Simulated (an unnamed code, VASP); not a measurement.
# One calculation of ZnCd2S3, two programs

Contents of INCAR:

```
PREC = Accurate
ENCUT = 600
EDIFF = 1E-6
ISMEAR = 0
SIGMA = 0.1
LREAL = F
LASPH = T
NELM = 80
ALGO = Normal
ISIF = 3
LWAVE = F
LCHARG = F
GGA = PE
IBRION = 2
NSW = 90
EDIFFG = -0.04
```

File KPOINTS:

```
Automatic mesh
0
Gamma
  4 4 2
```

POSCAR

```
ZnCd2S3
1.0
    4.0957506800      0.0000000000      0.0000000000
    0.0000000000      4.0957506800      0.0000000000
    0.0000000000      0.0000000000      8.4325193300
Zn Cd S
1 2 3
Direct
    0.5000000000      0.5000000000      0.5000000000
    0.0000000000      0.5000000000      0.0000000000
    0.5000000000      0.0000000000      0.0000000000
    0.0000000000      0.5000000000      0.5000000000
    0.5000000000      0.0000000000      0.5000000000
    0.0000000000      0.0000000000      0.5000000000
```

Input for the unnamed code:

```yaml
crystal:
  lattice:
    - [4.09575068, 0.0, 0.0]
    - [0.0, 4.09575068, 0.0]
    - [0.0, 0.0, 8.43251933]
  atoms:
    - { symbol: Zn, position: [0.5, 0.5, 0.5] }
    - { symbol: Cd, position: [0.0, 0.5, 0.0] }
    - { symbol: Cd, position: [0.5, 0.0, 0.0] }
    - { symbol: S, position: [0.0, 0.5, 0.5] }
    - { symbol: S, position: [0.5, 0.0, 0.5] }
    - { symbol: S, position: [0.0, 0.0, 0.5] }
basis:
  ecutwfc: 420
kpoints:
  mp_grid: { grid: [4, 4, 2] }
hamiltonian:
  xc: pbe
scf:
  occupations: { method: gaussian, width: 0.1 }
  lower_state_search: "off"
output:
  forces: true
  stress: true
  eigenvalues: true
relax:
  adjacent_minimum: "off"
  f_tol: 0.04
  max_steps: 70
  cell: { stress_tol: 0.4 }
```

Alike in both runs: task relaxation of cell and atoms; functional PBE; k mesh 4 × 4 × 2; occupations gaussian, width 0.1 eV; no spin polarisation.

|  | VASP | unnamed code |
| --- | --- | --- |
| version | VASP 6.6.1 | unnamed code |
| potentials or method | VASP PAW PBE potentials, release 64 (Zn, Cd, S) | scalar-relativistic, plane waves, PAW |
| plane-wave cutoff (eV) | 600 | 420 |
| valence electrons in the cell | 54 | 70 |

The unnamed code gave:

* gap on the k mesh at the Fermi level, each at its own relaxed structure (eV): none
* relaxed volume (Å³/atom): 22.10
* relaxed length of the cell vector where the two differ most in proportion (Å): 5.536

Problem. Estimate VASP's values.

Solution. gap on the k mesh at the Fermi level, each at its own relaxed structure (eV): none; relaxed volume (Å³/atom): 22.14; relaxed length of the cell vector where the two differ most in proportion (Å): 5.525.

A gap of «none» marks a metal or a gap that the smearing closes. VASP's potentials hold 54 valence electrons a cell and the unnamed code's 70, so a difference there can come from the potentials and not from the codes.

The k mesh is coarse, so the values compare programs but aren't converged.

Time and hardware:

- unnamed code: 187 s of wall time on 1 thread of an Intel Xeon at 2.5 GHz (Skylake/Cascade Lake), started by `dft run input.yaml --threads 1 --pin off --max-ram 2560MiB --backend cpu --events-out ev --progress --plain --runs-dir out`.

Each run was timed once on a shared host, so it is rough. The unnamed code's time covers its whole relaxation, of 15 steps. The unnamed code was a development build. These times show the scale of the cost.
